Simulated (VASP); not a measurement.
Set up this calculation in VASP 6.6.1, as the native input.

```
Task                   : single point
Functional             : PBE
Potentials or basis    : VASP PAW PBE potentials, release 64 (Ga_d, P)
Cutoff                 : 520 eV
k mesh                 : 8 × 8 × 8
Occupations            : gaussian, width 0.05 eV
Spin                   : no spin polarisation
Dipole correction      : no
Further INCAR settings : ALGO = Normal; EDIFF = 1e-06; NBANDS = 16
```

The structure of GaP lies in POSCAR:

```
GaP
1.0
    0.0102196875      2.7252500000      2.7252500000
    2.7252500000      0.0102196875      2.7252500000
    2.7354696875      2.7354696875      0.0000000000
Ga P
1 1
Direct
    0.0000000000      0.0000000000      0.0000000000
    0.7500000000      0.7500000000      0.7500000000
```

This cell differs from its parent crystal: strain +0.0075 x Voigt [0, 0, 0, 0, 0, 1].

One way to write it, as run:

INCAR

```
  ALGO = Normal
  EDIFF = 1E-6
  ENCUT = 520
  GGA = PE
  ISIF = 2
  ISMEAR = 0
  LASPH = True
  LCHARG = False
  LREAL = False
  LWAVE = False
  NBANDS = 16
  NELM = 80
  PREC = Accurate
  SIGMA = 0.05
```

KPOINTS

```
k-points
0
Gamma
  8 8 8
```

Potentials or basis: VASP PAW PBE potentials, release 64 (Ga_d, P).

Launch:

```bash
$ cat potpaw_PBE.64/Ga_d/POTCAR potpaw_PBE.64/P/POTCAR > POTCAR
$ mpirun -np 1 vasp_std > vasp.out
```

Results of the run:

```
Pressure               : 2.4 GPa
Largest force          : 0.058 eV/Å
Band gap on the k mesh : 1.63 eV (least direct gap 1.81 eV)
```

Caveat: the cell differs from its parent crystal (strain +0.0075 x Voigt [0, 0, 0, 0, 0, 1]).

It took 43 s on 1 thread of AMD EPYC 7R13 Processor (Zen 3), on a shared host, peak memory 0.18 GiB.
